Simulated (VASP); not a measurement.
# Cs3TlS2 (P6/mmm) in VASP: further runs

The runs below take Cs3TlS2 through single point, relaxation of cell and atoms, with PBE.

Everything below comes from runs of VASP 6.6.1. Logs are shortened: lines on timing, memory, paths and dates and some standing lists are left out, and cuts for length are marked.

### Step 1. The cell of the first run

The structure is hexagonal, space group P6/mmm (No. 191). Conventional cell: a = 6.784 Å, b = 6.784 Å, c = 6.902 Å, α = 90.00°, β = 90.00°, γ = 120.00°. Cs (site symmetry -6m2) has 2 S at 3.45 Å and 3 Tl at 3.92 Å and 3 Cs at 3.92 Å within 4.5 Å. Within 4.5 Å of Cs (site symmetry 6/mmm) lie 2 Tl at 3.45 Å and 6 S at 3.92 Å. Within 4.5 Å of Tl (site symmetry 6/mmm) lie 8 Cs at 3.45 to 3.92 Å. Within 4.5 Å of S (site symmetry -6m2) lie 5 Cs at 3.45 to 3.92 Å and 3 S at 3.92 Å.

The cell was generated, and may not be a known phase.

### Step 2. Single point, PBE

INCAR

```
ALGO     = Normal         # electronic algorithm
EDIFF    = 1E-6           # SCF threshold, eV
ENCUT    = 520            # plane-wave cutoff, eV
GGA      = PE             # functional
ISIF     = 2              # what is computed and relaxed
ISMEAR   = 0              # smearing method
LASPH    = T              # aspherical terms in the spheres
LCHARG   = T              # write CHGCAR
LELF     = T              # ELF
LREAL    = F              # projectors in reciprocal space
LVHAR    = T            
LWAVE    = F              # write WAVECAR
NBANDS   = 35             # bands
NELM     = 100            # most SCF steps
PREC     = Accurate       # precision mode
SIGMA    = 0.1            # smearing width, eV
```

KPOINTS

```
k-points
0
Gamma
  3 3 4
```

POSCAR

```
Cs3TlS2
1.0
    6.7844901071      0.0000000000      0.0000000000
   -3.3922450535      5.8755407845      0.0000000000
    0.0000000000      0.0000000000      6.9020960341
Cs Tl S
3 1 2
Direct
    0.3333333333      0.6666666667      0.0000000000
    0.6666666667      0.3333333333      0.0000000000
    0.0000000000      0.0000000000      0.5000000000
    0.0000000000      0.0000000000      0.0000000000
    0.3333333333      0.6666666667      0.5000000000
    0.6666666667      0.3333333333      0.5000000000
```

Potentials or basis: VASP PAW PBE potentials, release 64 (Cs_sv, Tl_d, S).

Launch:

```sh
> cat potpaw_PBE.64/Cs_sv/POTCAR potpaw_PBE.64/Tl_d/POTCAR potpaw_PBE.64/S/POTCAR > POTCAR
> mpirun -np 1 vasp_std > vasp.out
```

OUTCAR:

```text
EDIFF = 1E-6
   ENCUT = 520
   GGA = PE
   ISIF = 2
   ISMEAR = 0
   LASPH = T
   LREAL = F
   NELM = 100
   PREC = Accurate

 ion  position               nearest neighbor table
   1  0.333  0.667  0.000-
   2  0.667  0.333  0.000-
   3  0.000  0.000  0.500-   4 3.45   4 3.45
   4  0.000  0.000  0.000-   3 3.45   3 3.45
   5  0.333  0.667  0.500-
   6  0.667  0.333  0.500-

  LATTYP: Found a hexagonal cell.
 ALAT       =     6.7844901071
 C/A-ratio  =     1.0173345270

  Lattice vectors:

 A1 = (   6.7844901071,   0.0000000000,   0.0000000000)
 A2 = (  -3.3922450535,   5.8755407845,   0.0000000000)
 A3 = (   0.0000000000,   0.0000000000,   6.9020960341)

Analysis of symmetry for initial positions (statically):
=====================================================================
 Subroutine PRICEL returns:
 Original cell was already a primitive cell.

 Routine SETGRP: Setting up the symmetry group for a
 hexagonal supercell.

 Subroutine GETGRP returns: Found 24 space group operations
 (whereof 24 operations were pure point group operations)
 out of a pool of 24 trial point group operations.

The static configuration has the point symmetry D_6h.

Analysis of symmetry for dynamics (positions and initial velocities):
=====================================================================
 Subroutine PRICEL returns:
 Original cell was already a primitive cell.

 Routine SETGRP: Setting up the symmetry group for a
 hexagonal supercell.

 Subroutine GETGRP returns: Found 24 space group operations
 (whereof 24 operations were pure point group operations)
 out of a pool of 24 trial point group operations.

The dynamic configuration has the point symmetry D_6h.

 Subroutine INISYM returns: Found 24 space group operations
 (whereof 24 operations are pure point group operations),
 and found     1 'primitive' translations

----------------------------------------------------------------------------------------

                                     Primitive cell

  volume of cell :     275.1351

[... 76 lines left out ...]
   LSORBIT =      F    spin-orbit coupling
   LASPH  =      T    aspherical Exc in radial PAW
   ENCUT  =  520.0 eV  38.22 Ry    6.18 a.u.  12.61 12.61 12.83*2*pi/ulx,y,z
   NELM   =    100;   NELMIN=  2; NELMDL= -5     # of ELM steps
   EDIFF  = 0.1E-05   stopping-criterion for ELM
   LREAL  =      F    real-space projection
   EDIFFG = 0.1E-04   stopping-criterion for IOM
   NSW    =      0    number of steps for IOM
   IBRION =     -1    ionic relax: 0-MD 1-quasi-New 2-CG
   NFREE  =      0    steps in history (QN), initial steepest desc. (CG)
   ISIF   =      2    stress and relaxation
   ISYM   =      2    0-nonsym 1-usesym 2-fastsym
   POTIM  = 0.5000    time-step for ionic-motion
   TEBEG  =    0.0;   TEEND  =   0.0 temperature during run
   PSTRESS=    0.0 pullay stress
   NELECT =      52.0000    total number of electrons
   NUPDOWN=      -1.0000    fix difference up-down
   EMIN   =  10.00;   EMAX   =-10.00  energy-range for DOS
   EFERMI =   0.00;   METHOD = LEGACY
   ISMEAR =     0;   SIGMA  =   0.10  broadening in eV -4-tet -1-fermi 0-gaus
   EFERMI_NEDOS =   21; number of points for ismear=-14 and -15
   IALGO  =     38    algorithm
   IMIX   =      4    mixing-type and parameters
     AMIX     =   0.40;   BMIX     =  1.00
     AMIX_MAG =   1.60;   BMIX_MAG =  1.00
  volume/ion in A,a.u.               =      45.86       309.45
  Fermi-wavevector in a.u.,A,eV,Ry     =   0.939494  1.775386 12.009164  0.882649
  Thomas-Fermi vector in A             =   2.066811
   LORBIT       =      0    0 simple, 1 ext, 2 COOP (PROOUT), +10 PAW based schemes
   GGA     = PE    functional components
   LHFCALC =     F    Hartree Fock is set to
   AEXX    =    0.0000 exact exchange contribution
   IVDW    =     0    specifies the selected vdW correction
   LEPSILON=     F    determine dielectric tensor
   LRPA    =     F    only Hartree local field effects (RPA)
 non-spin polarized calculation
 Gauss-broadening in eV      SIGMA  =   0.10
  energy-cutoff  :      520.00
  volume of cell :      275.14
 maximum number of plane-waves:      7442
 NGX is ok and might be reduce to    50

 number of electron      51.9999999 magnetization

 Free energy of the ion-electron system (eV)
  ---------------------------------------------------
  ext. energy  EPLUGINS =         0.00000000
  ---------------------------------------------------
  free energy    TOTEN  =       -12.80061411 eV

  energy without entropy =      -12.72708006  energy(sigma->0) =      -12.76384709

 E-fermi :   1.3753     XC(G=0):  -7.5504

 val. band max:        1.3750788680   @ k =   0.3333  -0.0000   0.5000
 cond. band min:       1.3828747924   @ k =   0.3333  -0.0000   0.2500
 fundamental gap:      0.0077959244
 Fermi energy:         1.3753335901

 k-point     1 :       0.0000    0.0000    0.0000
  band No.  band energies     occupation
      1     -20.9494      2.00000
      2     -20.7653      2.00000
      3     -20.4679      2.00000
      4     -11.2081      2.00000
      5     -11.1350      2.00000
      6     -11.1350      2.00000
[... 331 lines left out ...]
     34       5.6489      0.00000
     35       5.8408      0.00000

------------------------ aborting loop because EDIFF is reached ----------------------------------------

  FORCE on cell =-STRESS in cart. coord.  units (eV):
  Direction    XX          YY          ZZ          XY          YZ          ZX
  --------------------------------------------------------------------------------------
  -------------------------------------------------------------------------------------
  Total        0.2015528      0.2015528     -0.0434240      0.0000000      0.0000000      0.0000000
  in kB        1.1736897      1.1736897     -0.2528682      0.0000000      0.0000000      0.0000000
  external PRESSURE =       0.6981704 kB  Pullay stress =       0.0000000 kB

 VOLUME and BASIS-vectors are now :
 -----------------------------------------------------------------------------
  energy-cutoff  :      520.00
  volume of cell :      275.14
      direct lattice vectors                 reciprocal lattice vectors
     6.784490107  0.000000000  0.000000000     0.147395012  0.085098550  0.000000000
    -3.392245053  5.875540785  0.000000000     0.000000000  0.170197100  0.000000000
     0.000000000  0.000000000  6.902096034     0.000000000  0.000000000  0.144883525

 POSITION                                       TOTAL-FORCE (eV/Angst)
 -----------------------------------------------------------------------------------
     -0.00000      3.91703      0.00000        -0.000000     -0.000000      0.000000
      3.39225      1.95851      0.00000         0.000000      0.000000     -0.000000
      0.00000      0.00000      3.45105        -0.000000     -0.000000     -0.000000
      0.00000      0.00000      0.00000        -0.000000     -0.000000     -0.000000
     -0.00000      3.91703      3.45105        -0.000000      0.000000     -0.000000
      3.39225      1.95851      3.45105         0.000000     -0.000000     -0.000000
 -----------------------------------------------------------------------------------
    total drift:                                0.000000      0.000000     -0.000000

  FREE ENERGIE OF THE ION-ELECTRON SYSTEM (eV)
  ---------------------------------------------------
  free  energy   TOTEN  =       -12.8006141104 eV

  energy  without entropy=      -12.7270800632  energy(sigma->0) =      -12.76384709
```

stdout:

```text
POSCAR found type information on POSCAR CsTlS
 POSCAR found :  3 types and       6 ions
 scaLAPACK will be used
 LDA part: xc-table for (Slater+PW92), standard interpolation
 POSCAR, INCAR and KPOINTS ok, starting setup
 FFT: planning ... GRIDC
 FFT: planning ... GRID_SOFT
 FFT: planning ... GRID
 WAVECAR not read
 entering main loop
```

Wall time 2.2 min (1 thread of Intel Xeon Platinum 8259CL at 2.50GHz (Skylake/Cascade Lake), shared host); peak memory 0.39 GiB.

Results:

- Free energy: -12.8006 eV
- Pressure: 0.1 GPa
- Band gap on the k mesh: zero (bands 26 and 27 overlap by 0.24 eV)

Stress tensor (GPa, compression positive):
```
 0.12  0.00  0.00
 0.00  0.12  0.00
 0.00  0.00 -0.03
```

Caveat: spin-orbit coupling is left out, which moves the levels of the heavy elements.

### Step 3. Relaxation of cell and atoms, PBE

This run uses another cell than the first one, of 37.75 Å³/atom.

INCAR

```
  PREC = Accurate
  ENCUT = 600
  EDIFF = 1E-6
  ISMEAR = 0
  SIGMA = 0.1
  LREAL = F
  LASPH = T
  NELM = 80
  ALGO = Normal
  ISIF = 3
  LWAVE = F
  LCHARG = F
  GGA = PE
  IBRION = 2
  NSW = 90
  EDIFFG = -0.04
```

KPOINTS

```
regular mesh
0
Gamma
  3 3 4
```

POSCAR

```
Cs3TlS2
1.0
    6.3456695400      0.0000000000      0.0000000000
   -3.1728347700      5.4955110200      0.0000000000
    0.0000000000      0.0000000000      6.4952182800
Cs Tl S
3 1 2
Direct
    0.3333333300      0.6666666700      0.0000000000
    0.6666666700      0.3333333300      0.0000000000
    0.0000000000      0.0000000000      0.5000000000
    0.0000000000      0.0000000000      0.0000000000
    0.3333333300      0.6666666700      0.5000000000
    0.6666666700      0.3333333300      0.5000000000
```

Potentials or basis: VASP PAW PBE potentials, release 64 (Cs_sv, Tl_d, S).

Launch:

```sh
> cat potpaw_PBE.64/Cs_sv/POTCAR potpaw_PBE.64/Tl_d/POTCAR potpaw_PBE.64/S/POTCAR > POTCAR
> mpirun -np 1 vasp_std > vasp.out
```

OUTCAR:

```text
PREC = Accurate
   ENCUT = 600
   EDIFF = 1E-6
   ISMEAR = 0
   LREAL = F
   LASPH = T
   NELM = 80
   ISIF = 3
   GGA = PE
   IBRION = 2
   NSW = 90
   EDIFFG = -0.04

 ion  position               nearest neighbor table
   1  0.333  0.667  0.000-
   2  0.667  0.333  0.000-
   3  0.000  0.000  0.500-   4 3.25   4 3.25
   4  0.000  0.000  0.000-   3 3.25   3 3.25
   5  0.333  0.667  0.500-
   6  0.667  0.333  0.500-

  LATTYP: Found a hexagonal cell.
 ALAT       =     6.3456695400
 C/A-ratio  =     1.0235670545

  Lattice vectors:
[... 176 lines left out ...]

  FORCE on cell =-STRESS in cart. coord.  units (eV):
  Direction    XX          YY          ZZ          XY          YZ          ZX
  --------------------------------------------------------------------------------------
  -------------------------------------------------------------------------------------
  Total        3.6967810      3.6967810      6.5824088      0.0000000      0.0000000      0.0000000
  in kB       26.1489959     26.1489958     46.5603406      0.0000000      0.0000000      0.0000000
  external PRESSURE =      32.9527774 kB  Pullay stress =       0.0000000 kB
[... 227 lines left out ...]
--------------------------------------- Ionic step        7  -------------------------------------------

 number of electron      52.0000002 magnetization

 Free energy of the ion-electron system (eV)
  ---------------------------------------------------
  ext. energy  EPLUGINS =         0.00000000
  ---------------------------------------------------
  free energy    TOTEN  =       -12.79629280 eV

  energy without entropy =      -12.72077221  energy(sigma->0) =      -12.75853251

 E-fermi :   1.3193     XC(G=0):  -7.5062

 val. band max:        1.3168578729   @ k =   0.3333   0.0000   0.5000
 cond. band min:       1.3250116372   @ k =   0.3333   0.0000   0.2500
 fundamental gap:      0.0081537643
 Fermi energy:         1.3193337629

 k-point     1 :       0.0000    0.0000    0.0000
  band No.  band energies     occupation
      1     -20.9844      2.00000
      2     -20.8116      2.00000
      3     -20.5562      2.00000
      4     -11.2696      2.00000
      5     -11.1963      2.00000
      6     -11.1963      2.00000
[... 328 lines left out ...]
  FREE ENERGIE OF THE ION-ELECTRON SYSTEM (eV)
  ---------------------------------------------------
  free  energy   TOTEN  =       -12.7962928004 eV

  energy  without entropy=      -12.7207722100  energy(sigma->0) =      -12.75853251

 reached required accuracy - stopping structural energy minimisation
```

OSZICAR:

```text
N       E                     dE             d eps       ncg     rms          rms(c)
DAV:   1     0.375507157955E+03    0.37551E+03   -0.24523E+04   558   0.159E+03
DAV:   2     0.193363747536E+02   -0.35617E+03   -0.34827E+03   707   0.273E+02
DAV:   3    -0.166936403225E+02   -0.36030E+02   -0.35871E+02   635   0.837E+01
[... 78 lines left out ...]
DAV:   4    -0.127963816622E+02    0.52551E-02   -0.14110E-02   579   0.518E-01    0.126E-01
DAV:   5    -0.127962893664E+02    0.92296E-04   -0.78385E-04   629   0.120E-01    0.474E-02
DAV:   6    -0.127962882941E+02    0.10724E-05   -0.34065E-05   667   0.243E-02    0.202E-02
DAV:   7    -0.127962928609E+02   -0.45669E-05   -0.90691E-06   658   0.164E-02    0.344E-03
DAV:   8    -0.127962928004E+02    0.60555E-07   -0.15281E-06   481   0.492E-03
   7 F= -.12796293E+02 E0= -.12758533E+02  d E =-.404721E-01
```

Run time: 9 min. Hardware: 1 thread of Intel Xeon Platinum 8259CL at 2.50GHz (Skylake/Cascade Lake), shared host; peak memory 0.47 GiB.

Results:

```
Free energy                           : -12.7963 eV
Relaxed volume                        : 46.35 Å³/atom
Relaxed cell                          : a = 6.827 Å, b = 6.827 Å, c = 6.891 Å, α = 90.00°, β = 90.00°, γ = 120.00°
Space group after relaxing (to 0.1 Å) : P6/mmm (No. 191)
Energy gained by relaxing             : 70.9 meV/atom
Ionic steps                           : 7
Pressure after relaxing               : 0.0 GPa
Band gap on the k mesh                : zero (bands 26 and 27 overlap by 0.24 eV)
```

Step by step:
```tsv
step	energy change (eV)	largest force (eV/Å)	pressure (GPa)	volume (Å³)
1	0.0000	0.0000	3.30	226.51
2	-0.3462	0.0000	0.98	252.88
3	-0.3819	0.0000	-0.02	272.32
4	-0.3852	0.0000	0.17	267.92
5	-0.4120	0.0000	0.08	272.06
6	-0.4246	0.0000	0.00	279.70
7	-0.4257	0.0000	0.01	278.10
```

Final structure:
```
Cs Tl S
1.0
     6.82652    0.00000    0.00000
    -3.41326    5.91194    0.00000
     0.00000    0.00000    6.89084
Cs Tl S
3 1 2
Direct
  0.33333 0.66667 0.00000
  0.66667 0.33333 0.00000
  0.00000 0.00000 0.50000
  0.00000 0.00000 0.00000
  0.33333 0.66667 0.50000
  0.66667 0.33333 0.50000
```

Caveat: the k points lie up to 0.35 Å⁻¹ apart in the final cell; the volume moved by over 15 % at a fixed basis, so the end points are rough; spin-orbit coupling is left out, which moves the levels of the heavy elements.
